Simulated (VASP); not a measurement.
YSb: single point with LDA

YSb:

```
Y Sb
1.0
     0.00000    3.03030    3.03030
     3.03030    0.00000    3.03030
     3.03030    3.03030    0.00000
Y Sb
1 1
Direct
  0.50000 0.50000 0.50000
  0.00000 0.00000 0.00000
```

| Quantity | Value |
| --- | --- |
| Program | VASP 6.6.1 |
| Task | single point |
| Functional | LDA |
| Potentials or basis | VASP PAW LDA potentials, release 64 (Y_sv, Sb) |
| Cutoff | 500 eV |
| k mesh | 12 × 12 × 12 |
| Occupations | gaussian, width 0.1 eV |
| Spin | no spin polarisation |
| Dipole correction | no |
| Further INCAR settings | ALGO = Normal; EDIFF = 1e-06; NBANDS = 15 |

| Quantity | Value |
| --- | --- |
| Pressure | 0.1 GPa |
| Band gap on the k mesh | zero (bands 8 and 9 overlap by 1.46 eV) |

Levels at points of the mesh, in eV from the Fermi level:
| k point | band 5 | band 6 | band 7 | band 8 | band 9 | band 10 | band 11 | band 12 |
| --- | --- | --- | --- | --- | --- | --- | --- | --- |
| (0.00, 0.00, 0.00) | -10.08 | 0.88 | 0.88 | 0.88 | 1.06 | 1.06 | 1.06 | 1.78 |
| (0.50, 0.00, 0.00) | -8.43 | -4.37 | -1.87 | -1.87 | 3.00 | 3.00 | 3.29 | 3.54 |
| (0.50, 0.50, 0.00) | -8.84 | -2.91 | -0.65 | -0.65 | -0.57 | 2.68 | 3.15 | 3.72 |

Run time: 30 s on 1 thread of Intel Xeon 8481C (shared host), peak memory 0.21 GiB.

Caveat: spin-orbit coupling is left out, which moves the levels of the heavy elements.
